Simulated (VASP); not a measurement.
Here is a VASP 6.6.1 calculation.

INCAR

```
ALGO = Normal
EDIFF = 1E-6
ENCUT = 520
GGA = PE
ISIF = 2
ISMEAR = -1
LASPH = T
LCHARG = F
LREAL = F
LWAVE = F
NBANDS = 13
NELM = 60
PREC = Accurate
SIGMA = 0.1
```

KPOINTS

```
k-points
0
Gamma
  15 15 14
```

The input POSCAR:

```
AlCo
1.0
    2.4149002501      0.0000000000      0.0000000000
   -1.2074501250      2.0913649642      0.0000000000
    0.0000000000      0.0000000000      3.4848358648
Co Al
1 1
Direct
    0.0000000000      0.0000000000      0.0000000000
    0.3333333333      0.6666666667      0.5000000000
```

Potentials or basis: VASP PAW PBE potentials, release 64 (Co, Al).

Run with:

```bash
$ cat potpaw_PBE.64/Co/POTCAR potpaw_PBE.64/Al/POTCAR > POTCAR
$ mpirun -np 1 vasp_std > vasp.out
```

Q: Estimate the band gap on the k mesh.

A: Zero (bands 6 and 7 overlap by 2.17 eV).

Q: Predict the pressure.

A: 105.6 GPa.

Stress tensor (GPa, compression positive):
```
105.67   0.00   0.00
  0.00 105.67   0.00
  0.00   0.00 105.49
```

Caveat: the cell stands under pressure; the run has no spin polarisation. Spin polarisation is off, so any magnetic state and its effect on volume and gap are missing.

Time and hardware: the PBE single point behind this (2 atoms in its input) took 36 s (wall time) on one MPI rank of Intel Xeon 6455B. The host was shared, so the time is rough.
